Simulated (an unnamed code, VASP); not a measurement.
BC5 in VASP and in the unnamed code

INCAR

```
SYSTEM = BC5
  PREC = Accurate
  ENCUT = 600
  EDIFF = 1E-6
  ISMEAR = 0
  SIGMA = 0.1
  LREAL = .FALSE.
  LASPH = .TRUE.
  NELM = 60
  ALGO = Normal
  ISIF = 3
  LWAVE = .FALSE.
  LCHARG = .FALSE.
  GGA = PE
  IBRION = 2
  NSW = 90
  EDIFFG = -0.04
```

File KPOINTS:

```
regular mesh
0
G
  6 6 2
  0 0 0
```

The input POSCAR:

```
BC5
1.0
    2.8562756100      0.0000000000      0.0000000000
   -1.4281378000      2.4736072400      0.0000000000
    0.0000000000      0.0000000000     13.5477900500
B C
1 5
Direct
    0.0000000000      0.0000000000      0.0000000000
    0.6666666700      0.3333333300      0.8533704300
    0.0000000000      0.0000000000      0.6760535800
    0.6666666700      0.3333333300      0.5000000000
    0.0000000000      0.0000000000      0.3239464200
    0.6666666700      0.3333333300      0.1466295700
```

Input for the unnamed code:

```yaml
crystal:
  lattice:
    - [2.85627561, 0.0, 0.0]
    - [-1.4281378, 2.47360724, 0.0]
    - [0.0, 0.0, 13.54779005]
  atoms:
    - { symbol: B, position: [0.0, 0.0, 0.0] }
    - { symbol: C, position: [0.66666667, 0.33333333, 0.85337043] }
    - { symbol: C, position: [0.0, 0.0, 0.67605358] }
    - { symbol: C, position: [0.66666667, 0.33333333, 0.5] }
    - { symbol: C, position: [0.0, 0.0, 0.32394642] }
    - { symbol: C, position: [0.66666667, 0.33333333, 0.14662957] }
basis:
  ecutwfc: 420
kpoints:
  mp_grid: { grid: [6, 6, 2] }
hamiltonian:
  xc: pbe
scf:
  occupations: { method: gaussian, width: 0.1 }
  lower_state_search: "off"
output:
  forces: true
  stress: true
  eigenvalues: true
relax:
  adjacent_minimum: "off"
  f_tol: 0.04
  max_steps: 70
  cell: { stress_tol: 0.4 }
```

Change from the starting cell: species swapped into the Ca5Mg type (P-6m2, No. 187).

Alike in both runs: task relaxation of cell and atoms; functional PBE; k mesh 6 × 6 × 2; occupations gaussian, width 0.1 eV; no spin polarisation.

|  | VASP | unnamed code |
| --- | --- | --- |
| version | VASP 6.6.1 | unnamed code |
| potentials or method | VASP PAW PBE potentials, release 64 (B, C) | scalar-relativistic, plane waves, PAW |
| plane-wave cutoff (eV) | 600 | 420 |
| valence electrons in the cell | 23 | 23 |

```tsv
	VASP	unnamed code	unnamed code less VASP
gap on the k mesh at the Fermi level, each at its own relaxed structure (eV)	none	none	-
relaxed volume (Å³/atom)	9.30	13.31	+4.011
relaxed length of the cell vector where the two differ most in proportion (Å)	9.451	13.491	+4.0407
```

A gap of «none» marks a metal or a gap that the smearing closes. One of these differences is far larger than is usual between the two programs; its cause wasn't traced.

The k mesh is coarse, so the values compare programs but aren't converged. Noted on VASP's run: the volume moved by over 15 %.

Cost of the runs:

- unnamed code: 36 s of wall time on 1 thread of an AMD EPYC 9R45 (Zen 5), started by `dft run input.yaml --threads 1 --pin off --max-ram 2560MiB --backend cpu --events-out ev --progress --plain --runs-dir out`.

Each time is that of a single run on a host shared with other jobs, which can slow it. The unnamed code's time covers its whole relaxation, of 26 steps. The unnamed code was a development build. These times show the scale of the cost.
